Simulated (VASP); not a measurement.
# La2Zr2O (I4/mmm) in VASP: a series of runs

The runs below take La2Zr2O through single point, relaxation of cell and atoms, with PBE.

Program: VASP 6.6.1. These are calculated values, not measurements. Logs are shortened: lines on timing, memory, paths and dates and some standing lists are left out, and cuts for length are marked.

## (1) The cell of the first run

It takes space group I4/mmm (No. 139, tetragonal). The conventional cell has a = 3.948 Å, b = 3.948 Å, c = 16.314 Å, α = 90.00°, β = 90.00°, γ = 90.00°. Within 3.7 Å of La (site symmetry -4m2) lie 4 La at 2.79 Å and 4 Zr at 3.49 Å. Within 3.2 Å of Zr (site symmetry 4mm) lie 1 Zr at 2.39 Å and 4 O at 3.04 Å. O (site symmetry 4/mmm) has 8 Zr at 3.04 Å and 4 O at 3.95 Å within 4.0 Å.

The cell was generated, and may not be a known phase.

## (2) Single point, PBE

Input file INCAR:

```
PREC = Accurate ; ENCUT = 520
EDIFF = 1E-7 ; ISMEAR = 0
SIGMA = 0.1 ; LREAL = False
LASPH = True ; NELM = 100
ALGO = Normal ; ISIF = 2
LWAVE = False ; LCHARG = False
GGA = PE ; NBANDS = 34
```

Input file KPOINTS:

```
regular mesh
0
Gamma
  6 6 6
```

Input file POSCAR:

```
La2Zr2O
1.0
   -1.9738624732      1.9738624732      8.1570327763
    1.9738624732     -1.9738624732      8.1570327763
    1.9738624732      1.9738624732     -8.1570327763
La Zr O
2 2 1
Direct
    0.2500000000      0.7500000000      0.5000000000
    0.7500000000      0.2500000000      0.5000000000
    0.4267287585      0.4267287585      0.0000000000
    0.5732712415      0.5732712415      0.0000000000
    0.0000000000      0.0000000000      0.0000000000
```

Potentials or basis: VASP PAW PBE potentials, release 64 (La, Zr_sv, O).

The run is started by

```sh
cat potpaw_PBE.64/La/POTCAR potpaw_PBE.64/Zr_sv/POTCAR potpaw_PBE.64/O/POTCAR > POTCAR
mpirun -np 1 vasp_std > vasp.out
```

OUTCAR:

```text
PREC = Accurate
   ENCUT = 520
   EDIFF = 1E-7
   ISMEAR = 0
   LREAL = False
   LASPH = True
   NELM = 100
   ISIF = 2
   GGA = PE

 ion  position               nearest neighbor table
   1  0.250  0.750  0.500-   2 2.79   2 2.79   2 2.79   2 2.79   3 3.49   4 3.49   4 3.49   3 3.49

   2  0.750  0.250  0.500-   1 2.79   1 2.79   1 2.79   1 2.79   3 3.49   4 3.49   3 3.49   4 3.49

   3  0.427  0.427  0.000-   4 2.39   2 3.49   1 3.49   1 3.49   2 3.49
   4  0.573  0.573  0.000-   3 2.39   1 3.49   2 3.49   2 3.49   1 3.49
   5  0.000  0.000  0.000-

  LATTYP: Found a body centered tetragonal cell.
 ALAT       =     3.9477249464
 C/A-ratio  =     4.1325233582

  Lattice vectors:

 A1 = (  -1.9738624732,   1.9738624732,   8.1570327763)
 A2 = (   1.9738624732,  -1.9738624732,   8.1570327763)
 A3 = (   1.9738624732,   1.9738624732,  -8.1570327763)

Analysis of symmetry for initial positions (statically):
=====================================================================
 Subroutine PRICEL returns:
 Original cell was already a primitive cell.

 Routine SETGRP: Setting up the symmetry group for a
 body centered tetragonal supercell.

 Subroutine GETGRP returns: Found 16 space group operations
 (whereof 16 operations were pure point group operations)
 out of a pool of 16 trial point group operations.

The static configuration has the point symmetry D_4h.

Analysis of symmetry for dynamics (positions and initial velocities):
=====================================================================
 Subroutine PRICEL returns:
 Original cell was already a primitive cell.

 Routine SETGRP: Setting up the symmetry group for a
 body centered tetragonal supercell.

 Subroutine GETGRP returns: Found 16 space group operations
 (whereof 16 operations were pure point group operations)
 out of a pool of 16 trial point group operations.

The dynamic configuration has the point symmetry D_4h.

 Subroutine INISYM returns: Found 16 space group operations
 (whereof 16 operations are pure point group operations),
 and found     1 'primitive' translations

----------------------------------------------------------------------------------------

                                     Primitive cell

  volume of cell :     127.1235

[... 91 lines left out ...]
   LASPH  =      T    aspherical Exc in radial PAW
   ENCUT  =  520.0 eV  38.22 Ry    6.18 a.u.  16.03 16.03 16.03*2*pi/ulx,y,z
   NELM   =    100;   NELMIN=  2; NELMDL= -5     # of ELM steps
   EDIFF  = 0.1E-06   stopping-criterion for ELM
   LREAL  =      F    real-space projection
   EDIFFG = 0.1E-05   stopping-criterion for IOM
   NSW    =      0    number of steps for IOM
   IBRION =     -1    ionic relax: 0-MD 1-quasi-New 2-CG
   NFREE  =      0    steps in history (QN), initial steepest desc. (CG)
   ISIF   =      2    stress and relaxation
   ISYM   =      2    0-nonsym 1-usesym 2-fastsym
   POTIM  = 0.5000    time-step for ionic-motion
   TEBEG  =    0.0;   TEEND  =   0.0 temperature during run
   PSTRESS=    0.0 pullay stress
   NELECT =      52.0000    total number of electrons
   NUPDOWN=      -1.0000    fix difference up-down
   EMIN   =  10.00;   EMAX   =-10.00  energy-range for DOS
   EFERMI =   0.00;   METHOD = LEGACY
   ISMEAR =     0;   SIGMA  =   0.10  broadening in eV -4-tet -1-fermi 0-gaus
   EFERMI_NEDOS =   21; number of points for ismear=-14 and -15
   IALGO  =     38    algorithm
   IMIX   =      4    mixing-type and parameters
     AMIX     =   0.40;   BMIX     =  1.00
     AMIX_MAG =   1.60;   BMIX_MAG =  1.00
  volume/ion in A,a.u.               =      25.42       171.57
  Fermi-wavevector in a.u.,A,eV,Ry     =   1.215255  2.296498 20.093680  1.476844
  Thomas-Fermi vector in A             =   2.350648
   LORBIT       =      0    0 simple, 1 ext, 2 COOP (PROOUT), +10 PAW based schemes
   GGA     = PE    functional components
   LHFCALC =     F    Hartree Fock is set to
   AEXX    =    0.0000 exact exchange contribution
   IVDW    =     0    specifies the selected vdW correction
   LEPSILON=     F    determine dielectric tensor
   LRPA    =     F    only Hartree local field effects (RPA)
 non-spin polarized calculation
 Gauss-broadening in eV      SIGMA  =   0.10
  energy-cutoff  :      520.00
  volume of cell :      127.12
 maximum number of plane-waves:      3486
   NGX = 31   NGY = 31   NGZ = 31

 number of electron      52.0000002 magnetization

 Free energy of the ion-electron system (eV)
  ---------------------------------------------------
  ext. energy  EPLUGINS =         0.00000000
  ---------------------------------------------------
  free energy    TOTEN  =       -27.45758404 eV

  energy without entropy =      -27.41649780  energy(sigma->0) =      -27.43704092

 E-fermi :   7.7377     XC(G=0): -10.0876

 val. band max:        7.7375819839   @ k =  -0.1667   0.1667   0.0000
 cond. band min:       7.7471735845   @ k =  -0.3333   0.5000   0.3333
 fundamental gap:      0.0095916006
 Fermi energy:         7.7377430582

 k-point     1 :       0.0000    0.0000    0.0000
  band No.  band energies     occupation
      1     -41.7377      2.00000
      2     -41.2663      2.00000
      3     -25.6019      2.00000
      4     -23.2680      2.00000
      5     -20.6115      2.00000
      6     -19.7447      2.00000
[... 877 lines left out ...]
     33       9.3537      0.00000
     34       9.7609      0.00000

 [... further k-points ...]

------------------------ aborting loop because EDIFF is reached ----------------------------------------

  FORCE on cell =-STRESS in cart. coord.  units (eV):
  Direction    XX          YY          ZZ          XY          YZ          ZX
  --------------------------------------------------------------------------------------
  -------------------------------------------------------------------------------------
  Total       -0.0653974     -0.0653974      0.1510061      0.0000000      0.0000000      0.0000000
  in kB       -0.8242241     -0.8242241      1.9031769      0.0000000      0.0000000      0.0000000
  external PRESSURE =       0.0849095 kB  Pullay stress =       0.0000000 kB

 VOLUME and BASIS-vectors are now :
 -----------------------------------------------------------------------------
  energy-cutoff  :      520.00
  volume of cell :      127.12
      direct lattice vectors                 reciprocal lattice vectors
    -1.973862473  1.973862473  8.157032776     0.000000000  0.253310454  0.061296799
     1.973862473 -1.973862473  8.157032776     0.253310454  0.000000000  0.061296799
     1.973862473  1.973862473 -8.157032776     0.253310454  0.253310454  0.000000000

 POSITION                                       TOTAL-FORCE (eV/Angst)
 -----------------------------------------------------------------------------------
      1.97386      0.00000      4.07852         0.000000      0.000000      0.000000
      0.00000      1.97386      4.07852         0.000000      0.000000      0.000000
      0.00000      0.00000      6.96168         0.000000      0.000000     -0.064911
      0.00000      0.00000      9.35238        -0.000000     -0.000000      0.064911
      0.00000      0.00000      0.00000         0.000000      0.000000      0.000000
 -----------------------------------------------------------------------------------
    total drift:                               -0.000000     -0.000000      0.000000

  FREE ENERGIE OF THE ION-ELECTRON SYSTEM (eV)
  ---------------------------------------------------
  free  energy   TOTEN  =       -27.4575840433 eV

  energy  without entropy=      -27.4164978025  energy(sigma->0) =      -27.43704092
```

OSZICAR:

```text
N       E                     dE             d eps       ncg     rms          rms(c)
DAV:   1     0.705539922907E+03    0.70554E+03   -0.20994E+04  2080   0.217E+03
DAV:   2     0.962332252706E+02   -0.60931E+03   -0.58312E+03  2648   0.414E+02
DAV:   3    -0.175460240502E+02   -0.11378E+03   -0.10966E+03  2990   0.228E+02
DAV:   4    -0.396075517729E+02   -0.22062E+02   -0.20651E+02  3896   0.700E+01
[... 12 lines left out ...]
DAV:  17    -0.274575849263E+02   -0.48660E-06   -0.62209E-05  3846   0.338E-02    0.113E-02
DAV:  18    -0.274575853391E+02   -0.41275E-06   -0.85141E-06  3736   0.161E-02    0.809E-03
DAV:  19    -0.274575844064E+02    0.93268E-06   -0.17136E-06  2944   0.604E-03    0.412E-03
DAV:  20    -0.274575841294E+02    0.27702E-06   -0.35886E-07  2000   0.424E-03    0.237E-03
DAV:  21    -0.274575840433E+02    0.86081E-07   -0.46846E-07  2248   0.397E-03
   1 F= -.27457584E+02 E0= -.27437041E+02  d E =-.410862E-01
```

Run time: 7.9 min. Hardware: 1 thread of Intel Xeon 6975P-C (Granite Rapids), shared host; peak memory 0.67 GiB.

What came out:

```
Free energy            : -27.4576 eV
Pressure               : 0.0 GPa
Largest force          : 0.065 eV/Å
Band gap on the k mesh : zero (bands 26 and 27 overlap by 1.35 eV)
```

Forces on the atoms (eV/Å):
```
La   0.000  0.000  0.000
La   0.000  0.000  0.000
Zr   0.000  0.000 -0.065
Zr   0.000  0.000  0.065
O    0.000  0.000  0.000
```

Caveat: spin-orbit coupling is left out, which moves the levels of the heavy elements.

(Part 1 of 2 ends here.)
